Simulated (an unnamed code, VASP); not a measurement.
Ga3Se in VASP and in the unnamed code

File INCAR:

```
SYSTEM = Ga3Se
PREC     = Accurate       ! precision mode
ENCUT    = 520            ! plane-wave cutoff, eV
EDIFF    = 1E-6           ! SCF threshold, eV
ISMEAR   = 0              ! smearing method
SIGMA    = 0.15           ! smearing width, eV
LREAL    = .FALSE.        ! projectors in reciprocal space
LASPH    = .TRUE.         ! aspherical terms in the spheres
NELM     = 100            ! most SCF steps
ALGO     = Normal         ! electronic algorithm
ISIF     = 2              ! what is computed and relaxed
LWAVE    = .FALSE.        ! write WAVECAR
LCHARG   = .FALSE.        ! write CHGCAR
GGA      = PS             ! functional
IVDW     = 12             ! dispersion correction
NBANDS   = 30             ! bands
```

KPOINTS

```
regular mesh
0
G
  12 12 12
  0 0 0
```

POSCAR

```
Ga3Se
1.0
    4.2249181734      0.0000000000      0.0000000000
    0.0000000000      4.2249181734      0.0000000000
    0.0000000000      0.0000000000      4.2249181734
Ga Se
3 1
Direct
    0.0000000000      0.5000000000      0.5000000000
    0.5000000000      0.0000000000      0.5000000000
    0.5000000000      0.5000000000      0.0000000000
    0.0000000000      0.0315509069      0.0000000000
```

Input for the unnamed code:

```yaml
crystal:
  lattice:
    - [4.2249181734, 0.0, 0.0]
    - [0.0, 4.2249181734, 0.0]
    - [0.0, 0.0, 4.2249181734]
  atoms:
    - { symbol: Ga, position: [0.0, 0.5, 0.5] }
    - { symbol: Ga, position: [0.5, 0.0, 0.5] }
    - { symbol: Ga, position: [0.5, 0.5, 0.0] }
    - { symbol: Se, position: [0.0, 0.0315509069, 0.0] }
basis:
  ecutwfc: 420
kpoints:
  mp_grid: { grid: [12, 12, 12] }
hamiltonian:
  xc: pbesol
  dispersion: d3bj
scf:
  occupations: { method: gaussian, width: 0.15 }
output:
  forces: true
  stress: true
  eigenvalues: true
```

Alike in both runs: task single point; functional PBEsol; dispersion D3(BJ); k mesh 12 × 12 × 12; occupations gaussian, width 0.15 eV; no spin polarisation.

|  | VASP | unnamed code |
| --- | --- | --- |
| version | VASP 6.6.1 | unnamed code |
| potentials or method | VASP PAW PBE potentials, release 64 (Ga_d, Se) | scalar-relativistic, plane waves, PAW |
| plane-wave cutoff (eV) | 520 | 420 |
| valence electrons in the cell | 45 | 55 |

```tsv
	VASP	unnamed code	unnamed code less VASP
gap on the k mesh at the Fermi level (eV)	none	none	-
pressure (GPa)	0.3	0.2	-0.11
traceless stress, the component that is largest in VASP (GPa)	-0.17	-0.17	0.000
rms of the force components (eV/Å)	0.093	0.091	-0.0018
```

VASP's potentials were made for PBE, not for PBEsol. Atom by atom the forces differ by 0.002 eV/Å (rms over components). A gap of «none» marks a metal or a gap that the smearing closes. VASP's potentials hold 45 valence electrons a cell and the unnamed code's 55, so a difference there can come from the potentials and not from the codes.

Time and hardware:

|  | VASP | unnamed code |
| --- | --- | --- |
| wall time | not given | 25 s |
| run on | 1 core | 1 thread |
| processor | AMD EPYC 7R13 | Intel Xeon Platinum 8488C (Sapphire Rapids) |
| launch command | `mpirun -np 1 vasp_std > vasp.out` | `dft run input.yaml --threads 1 --pin off --max-ram 2560MiB --backend cpu --events-out ev --progress --plain --runs-dir out` |

Each time is that of a single run on a host shared with other jobs, which can slow it. A run may also have computed things that aren't shown. The unnamed code was a development build.
